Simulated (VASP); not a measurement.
A run of VASP 6.6.1 is set up as follows.

Contents of INCAR:

```
SYSTEM = Si7O16
PREC = Accurate
ENCUT = 520
EDIFF = 1E-6
ISMEAR = -1
SIGMA = 0.01
LREAL = .False.
LASPH = .True.
NELM = 120
ALGO = Normal
ISIF = 2
LWAVE = .False.
LCHARG = .False.
GGA = CA
NELECT = 128.0
NBANDS = 79
GGA_COMPAT = .False.
```

The input KPOINTS:

```
Automatic mesh
0
Gamma
  1 1 1
  0.25 0.25 0.25
```

File POSCAR:

```
Si7O16
1.0
    0.0000000000      5.0813926894      7.0944098913
    5.0813926894      0.0000000000      7.0944098913
    5.0813926894      5.0813926894      0.0000000000
Si O
7 16
Direct
    0.2587315813      0.2529349341      0.4495517899
    0.7395224158      0.7515232293      0.9592697692
    0.0620021580      0.7030368752      0.1317991300
    0.5899781729      0.1537130575      0.6143992291
    0.4103445674      0.8475362813      0.3579762965
    0.9379786572      0.2997709542      0.8965230135
    0.0006175319     -0.0000578821      0.3095140057
    0.1307342086      0.2494483053      0.6879476020
    0.5106609886      0.8287461226      0.1064634476
    0.4255314034      0.3107558554      0.7604143792
    0.9409498638      0.8678034620      0.2880762319
    0.4874630373      0.1784820235      0.4420021024
    0.8693622418      0.7592411946      1.0591073689
    0.2076751695      0.8416000155      0.4125614436
    0.7697921103      0.2862820674      0.8988415610
    0.0591366355      0.1324845288      0.0959681979
    0.5773994663      0.6885463154      0.4935685571
    0.2864648328      0.0987705243      0.3491096906
    0.8666812504      0.5197453478      0.9263970318
    0.2331694115      0.7149823673      0.9566781028
    0.7943119631      0.1574519697      0.4623256136
    0.1302884751      0.4818216899      0.3076474499
    0.7106484383      0.9016018892      0.7302089171
```

Potentials or basis: VASP PAW LDA potentials, release 64 (Si, O).

The run is started by

```console
$ cat potpaw_LDA.64/Si/POTCAR potpaw_LDA.64/O/POTCAR > POTCAR
$ mpirun -np 1 vasp_std > vasp.out
```

(1) Estimate the largest force.

Results:

(1) 0.511 eV/Å.

Caveat: the cell carries a net charge on a neutralising background, which shifts energy and pressure.

Timing: the LDA single point behind this (23 atoms in its input) took 5.5 min (wall time) on one MPI rank of Intel Xeon (Emerald Rapids). The host was shared, so the time is rough.
